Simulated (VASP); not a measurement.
Write the native input for VASP 6.6.1 that does the following.

```
Task                   : single point
Functional             : r2SCAN
Potentials or basis    : VASP PAW PBE potentials, release 64 (W_sv, Se)
Cutoff                 : 550 eV
k mesh                 : 12 × 12 × 12
Occupations            : fermi-dirac, width 0.05 eV
Spin                   : collinear spin
Starting moments       : [1.0, 0.0] μB
Hubbard terms          : W d U = 6.2 eV
Dipole correction      : no
Further INCAR settings : ALGO = Normal; EDIFF = 1e-06; NBANDS = 21
```

Crystal: WSe.

```
W Se
1.0
     0.00000    2.85301    2.85301
     2.85301    0.00000    2.85301
     2.85301    2.85301    0.00000
W Se
1 1
Direct
  0.00000 0.00000 0.00000
  0.50000 0.50000 0.50000
```

The input as run:

POSCAR

```
WSe
1.0
    0.0000000000      2.8530058079      2.8530058079
    2.8530058079      0.0000000000      2.8530058079
    2.8530058079      2.8530058079      0.0000000000
W Se
1 1
Direct
    0.0000000000      0.0000000000      0.0000000000
    0.5000000000      0.5000000000      0.5000000000
```

INCAR.step1

```
  PREC = Accurate
  ENCUT = 550
  ISMEAR = -1
  SIGMA = 0.05
  LREAL = F
  LASPH = T
  NELM = 200
  ISPIN = 2
  MAGMOM = 1 0
  LMAXMIX = 4
  LDAU = T
  LDAUTYPE = 2
  LDAUL = 2 -1
  LDAUU = 6.2 0
  LDAUJ = 0 0
  NBANDS = 21
  GGA = PE
  ALGO = Normal
  EDIFF = 1E-5
  LWAVE = T
  LCHARG = F
  GGA_COMPAT = F
```

INCAR.step2

```
  PREC = Accurate
  ENCUT = 550
  EDIFF = 1E-6
  ISMEAR = -1
  SIGMA = 0.05
  LREAL = F
  LASPH = T
  NELM = 200
  ALGO = Normal
  ISIF = 2
  LWAVE = F
  LCHARG = F
  ISPIN = 2
  MAGMOM = 1 0
  LORBIT = 11
  LMAXMIX = 4
  LDAU = T
  LDAUTYPE = 2
  LDAUL = 2 -1
  LDAUU = 6.2 0
  LDAUJ = 0 0
  LDAUPRINT = 1
  METAGGA = R2SCAN
  LMIXTAU = T
  NBANDS = 21
  ISTART = 1
  GGA_COMPAT = F
```

KPOINTS

```
regular mesh
0
Gamma
  12 12 12
```

Potentials or basis: VASP PAW PBE potentials, release 64 (W_sv, Se).

Run with:

```sh
$ cat potpaw_PBE.64/W_sv/POTCAR potpaw_PBE.64/Se/POTCAR > POTCAR
$ cp INCAR.step1 INCAR
$ mpirun -np 1 vasp_std > vasp.out
$ cp INCAR.step2 INCAR
$ mpirun -np 1 vasp_std > vasp.out
```

It gave:

| Property | Result |
| --- | --- |
| Pressure | -1.8 GPa |
| Band gap on the k mesh | zero (filled and empty bands overlap) |
| Net moment | 3.99 μB per cell |
| Site moments | W +3.29; Se -0.08 μB |
| Valence electrons inside the program's atomic spheres | W 11.75; Se 3.90 |

Caveat: the PAW data sets were made with another functional, which shifts forces and pressure a little; spin-orbit coupling is left out, which moves the levels of the heavy elements.

It took 9.4 min on 1 thread of Oxide Virtual Turin-like Processor, with other jobs on the host, peak memory 0.27 GiB.
